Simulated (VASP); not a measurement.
# KBr (Fm-3m) in VASP: a series of runs

Runs on KBr. Level: PBEsol. Tasks: single point, relaxation of cell and atoms.

All numbers are computed with VASP 6.6.1; they aren't measurements. Logs are shortened: lines on timing, memory, paths and dates and some standing lists are left out, and cuts for length are marked.

**1. The cell of the first run**

The structure is cubic, space group Fm-3m (No. 225). Conventional cell: a = 6.428 Å, b = 6.428 Å, c = 6.428 Å, α = 90.00°, β = 90.00°, γ = 90.00°. Within 4.2 Å of K (site symmetry m-3m) lie 6 Br at 3.21 Å. Within 4.2 Å of Br (site symmetry m-3m) lie 6 K at 3.21 Å.

**2. Single point, PBEsol**

Input file INCAR:

```
SYSTEM = KBr
PREC = Accurate ; ENCUT = 520
EDIFF = 1E-7 ; ISMEAR = 0
SIGMA = 0.01 ; LREAL = .False.
LASPH = .True. ; NELM = 80
ALGO = Normal ; ISIF = 2
LWAVE = .False. ; LCHARG = .True.
GGA = PS ; LELF = .True.
LVHAR = .True. ; NBANDS = 15
```

Input file KPOINTS:

```
regular mesh
0
Gamma
  6 6 6
  0 0 0
```

Input file POSCAR:

```
KBr
1.0
    0.0000000000      3.2138848259      3.2138848259
    3.2138848259      0.0000000000      3.2138848259
    3.2138848259      3.2138848259      0.0000000000
K Br
1 1
Direct
    0.0000000000      0.0000000000      0.0000000000
    0.5000000000      0.5000000000      0.5000000000
```

Potentials or basis: VASP PAW PBE potentials, release 64 (K_sv, Br).

On the command line:

```console
$ cat potpaw_PBE.64/K_sv/POTCAR potpaw_PBE.64/Br/POTCAR > POTCAR
$ mpirun -np 1 vasp_std > vasp.out
```

OUTCAR:

```text
SYSTEM = KBr
   PREC = Accurate
   ENCUT = 520
   EDIFF = 1E-7
   ISMEAR = 0
   LREAL = .False.
   LASPH = .True.
   NELM = 80
   ISIF = 2
   GGA = PS

 ion  position               nearest neighbor table
   1  0.000  0.000  0.000-   2 3.21   2 3.21   2 3.21   2 3.21   2 3.21   2 3.21
   2  0.500  0.500  0.500-   1 3.21   1 3.21   1 3.21   1 3.21   1 3.21   1 3.21

  LATTYP: Found a face centered cubic cell.
 ALAT       =     6.4277696518

  Lattice vectors:

 A1 = (   0.0000000000,   3.2138848259,   3.2138848259)
 A2 = (   3.2138848259,   0.0000000000,   3.2138848259)
 A3 = (   3.2138848259,   3.2138848259,   0.0000000000)

Analysis of symmetry for initial positions (statically):
=====================================================================
 Subroutine PRICEL returns:
 Original cell was already a primitive cell.

 Routine SETGRP: Setting up the symmetry group for a
 face centered cubic supercell.

 Subroutine GETGRP returns: Found 48 space group operations
 (whereof 48 operations were pure point group operations)
 out of a pool of 48 trial point group operations.

The static configuration has the point symmetry O_h .

Analysis of symmetry for dynamics (positions and initial velocities):
=====================================================================
 Subroutine PRICEL returns:
 Original cell was already a primitive cell.

 Routine SETGRP: Setting up the symmetry group for a
 face centered cubic supercell.

 Subroutine GETGRP returns: Found 48 space group operations
 (whereof 48 operations were pure point group operations)
 out of a pool of 48 trial point group operations.

The dynamic configuration has the point symmetry O_h .

 Subroutine INISYM returns: Found 48 space group operations
 (whereof 48 operations are pure point group operations),
 and found     1 'primitive' translations

----------------------------------------------------------------------------------------

                                     Primitive cell

  volume of cell :      66.3928

  direct lattice vectors                    reciprocal lattice vectors
     0.000000000  3.213884826  3.213884826    -0.155574959  0.155574959  0.155574959
     3.213884826  0.000000000  3.213884826     0.155574959 -0.155574959  0.155574959
     3.213884826  3.213884826  0.000000000     0.155574959  0.155574959 -0.155574959

  length of vectors
     4.545119509  4.545119509  4.545119509     0.269463733  0.269463733  0.269463733

  position of ions in fractional coordinates (direct lattice)
     0.000000000  0.000000000  0.000000000
     0.500000000  0.500000000  0.500000000

  ion indices of the primitive-cell ions
   primitive index   ion index
                 1           1
                 2           2
[... 77 lines left out ...]
   EFERMI =   0.00;   METHOD = LEGACY
   ISMEAR =     0;   SIGMA  =   0.01  broadening in eV -4-tet -1-fermi 0-gaus
   EFERMI_NEDOS =   21; number of points for ismear=-14 and -15
   IALGO  =     38    algorithm
   IMIX   =      4    mixing-type and parameters
     AMIX     =   0.40;   BMIX     =  1.00
     AMIX_MAG =   1.60;   BMIX_MAG =  1.00
  volume/ion in A,a.u.               =      33.20       224.02
  Fermi-wavevector in a.u.,A,eV,Ry     =   1.018766  1.925189 14.121276  1.037885
  Thomas-Fermi vector in A             =   2.152242
   LORBIT       =      0    0 simple, 1 ext, 2 COOP (PROOUT), +10 PAW based schemes
   GGA     = PS    functional components
   LHFCALC =     F    Hartree Fock is set to
   AEXX    =    0.0000 exact exchange contribution
   IVDW    =     0    specifies the selected vdW correction
   LEPSILON=     F    determine dielectric tensor
   LRPA    =     F    only Hartree local field effects (RPA)
 non-spin polarized calculation
 Gauss-broadening in eV      SIGMA  =   0.01
  energy-cutoff  :      520.00
  volume of cell :       66.39
 maximum number of plane-waves:      1820
 NGX is ok and might be reduce to    36

 number of electron      16.0000002 magnetization

 Free energy of the ion-electron system (eV)
  ---------------------------------------------------
  ext. energy  EPLUGINS =         0.00000000
  ---------------------------------------------------
  free energy    TOTEN  =        -6.44659103 eV

  energy without entropy =       -6.44659103  energy(sigma->0) =       -6.44659103

 E-fermi :  -1.3534     XC(G=0):  -7.8832

 val. band max:       -1.4961234320   @ k =   0.0000   0.0000   0.0000
 cond. band min:       2.9859784699   @ k =   0.0000   0.0000   0.0000
 fundamental gap:      4.4821019019
 Fermi energy:        -1.3534205277

 k-point     1 :       0.0000    0.0000    0.0000
  band No.  band energies     occupation
      1     -28.9492      2.00000
      2     -13.9093      2.00000
      3     -12.4997      2.00000
      4     -12.4997      2.00000
      5     -12.4997      2.00000
      6      -1.4961      2.00000
      7      -1.4961      2.00000
      8      -1.4961      2.00000
      9       2.9860      0.00000
     10       6.0241      0.00000
     11       6.0241      0.00000
     12       6.0241      0.00000
     13       6.9187      0.00000
     14       6.9187      0.00000
[... 257 lines left out ...]
      2     -13.8677      2.00000
      3     -12.6114      2.00000
      4     -12.5714      2.00000
      5     -12.4306      2.00000
      6      -2.2994      2.00000
      7      -2.0596      2.00000
      8      -2.0073      2.00000
      9       4.9555      0.00000
     10       6.6405      0.00000
     11       6.8717      0.00000
     12       7.9754      0.00000
     13       8.6813      0.00000
     14       9.5515      0.00000
     15      10.1548      0.00000

------------------------ aborting loop because EDIFF is reached ----------------------------------------

  FORCE on cell =-STRESS in cart. coord.  units (eV):
  Direction    XX          YY          ZZ          XY          YZ          ZX
  --------------------------------------------------------------------------------------
  -------------------------------------------------------------------------------------
  Total        0.4472097      0.4472097      0.4472097      0.0000000      0.0000000      0.0000000
  in kB       10.7919727     10.7919727     10.7919727      0.0000000      0.0000000      0.0000000
  external PRESSURE =      10.7919727 kB  Pullay stress =       0.0000000 kB

 VOLUME and BASIS-vectors are now :
 -----------------------------------------------------------------------------
  energy-cutoff  :      520.00
  volume of cell :       66.39
      direct lattice vectors                 reciprocal lattice vectors
     0.000000000  3.213884826  3.213884826    -0.155574959  0.155574959  0.155574959
     3.213884826  0.000000000  3.213884826     0.155574959 -0.155574959  0.155574959
     3.213884826  3.213884826  0.000000000     0.155574959  0.155574959 -0.155574959

 POSITION                                       TOTAL-FORCE (eV/Angst)
 -----------------------------------------------------------------------------------
      0.00000      0.00000      0.00000         0.000000      0.000000      0.000000
      3.21388      3.21388      3.21388        -0.000000     -0.000000     -0.000000
 -----------------------------------------------------------------------------------
    total drift:                                0.000000      0.000000      0.000000

  FREE ENERGIE OF THE ION-ELECTRON SYSTEM (eV)
  ---------------------------------------------------
  free  energy   TOTEN  =        -6.4465910275 eV

  energy  without entropy=       -6.4465910275  energy(sigma->0) =       -6.44659103
```

It took 20 s on 1 thread of Intel Xeon Platinum 8488C (Sapphire Rapids), shared host; peak memory 0.2 GiB.

What came out:

| Quantity | Value |
| --- | --- |
| Free energy | -6.4466 eV |
| Pressure | 1.1 GPa |
| Band gap on the k mesh | 4.48 eV |

Levels at points of the mesh, in eV from the valence-band top:
| k point | band 5 | band 6 | band 7 | band 8 | band 9 | band 10 | band 11 | band 12 |
| --- | --- | --- | --- | --- | --- | --- | --- | --- |
| (0.00, 0.00, 0.00) | -11.00 | 0.00 | 0.00 | 0.00 | 4.48 | 7.52 | 7.52 | 7.52 |
| (0.50, 0.00, 0.00) | -10.72 | -1.38 | -0.41 | -0.41 | 6.59 | 8.41 | 9.92 | 9.92 |
| (0.50, 0.50, 0.00) | -11.06 | -0.92 | -0.32 | -0.32 | 5.63 | 7.37 | 9.45 | 9.78 |

Caveat: the PAW data sets were made with another functional, which shifts forces and pressure a little.

[end of part 1 of 2]
